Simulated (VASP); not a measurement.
Runs of VASP 6.6.1 on CdTe. The structure is that of space group F-43m (No. 216), or close to it. The cells are those of the table. 

```tsv
cell	gap on the mesh (eV)	pressure (GPa)
a = 4.465 Å, angles 60.0°, 2 atoms	(b)	5.4
a = 4.698 Å, angles 60.0°, 2 atoms	0.99	-2.0
a = 4.608 Å, angles 60.0°, 2 atoms	1.18	0.3
a = 4.514 Å, angles 60.0°, 2 atoms	(a)	(c)
```

Alike in all rows: task single point; level r2SCAN+rVV10; potentials or basis VASP PAW PBE potentials, release 64 (Cd, Te); no spin polarisation; k mesh 8 × 8 × 8; cutoff (eV) 550; smearing gaussian 0.02 eV.

Problem. Fill in the values left out.

Solution. (a) 1.38; (b) 1.49; (c) 3.4.

Caveats: the PAW data sets were made with another functional, which shifts forces and pressure a little; spin-orbit coupling is left out, which moves the levels of the heavy elements; the cell stands under pressure (at least some runs).

A k mesh can miss the band edges, and the runs leave out spin-orbit coupling on Cd, Te.

Cost: 4 timed runs behind this (inputs of 2 atoms) took 2.5 to 4.6 min of wall time each, on one MPI rank of Intel Xeon (Emerald Rapids) or Intel Xeon 8481C. Launch command: `mpirun -np 1 vasp_std > vasp.out`. The hosts were shared, so the times are rough.
